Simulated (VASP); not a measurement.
Crystal: NbSi.

```
CELL_PARAMETERS angstrom
0.00000 2.54207 2.54207
2.54207 0.00000 2.54207
2.54207 2.54207 0.00000
ATOMIC_POSITIONS crystal
Nb 0.00000 0.00000 0.00000
Si 0.50000 0.50000 0.50000
```

```yaml
Program: VASP 6.6.1
Task: relaxation of cell and atoms
Functional: PBE
Potentials_or_basis: VASP PAW PBE potentials, release 64 (Nb_sv, Si)
Cutoff: 500 eV
k_mesh: 6 × 6 × 6
Occupations: gaussian, width 0.1 eV
Spin: no spin polarisation
```

At the start: pressure 6.1 GPa; volume 16.43 Å³/atom.

Question: How do energy, volume and symmetry change on relaxing?

Answer: Over 3 steps the energy falls by 11.7 meV/atom and the volume is 17.07 Å³/atom (+3.9 %); space group Fm-3m (No. 225, to 0.05 Å).

The path:
```tsv
step	energy change (eV)	largest force (eV/Å)	pressure (GPa)	volume (Å³)
1	0.0000	0.0000	6.15	32.85
2	0.0190	0.0000	-7.16	35.94
3	-0.0235	0.0000	-0.08	34.13
```

Final structure:
```xyz
2
Lattice="0.0000 2.5747 2.5747 2.5747 0.0000 2.5747 2.5747 2.5747 0.0000" Properties=species:S:1:pos:R:3 pbc="T T T"
Nb    0.0000    0.0000    0.0000
Si    2.5747    2.5747    2.5747
```

Run time: the PBE cell relaxation behind this (2 atoms in its input) took 20 s on one MPI rank of Intel Xeon 6975P-C. Launch command: `mpirun -np 1 vasp_std > vasp.out`. The host was shared with other jobs, which can slow a run.
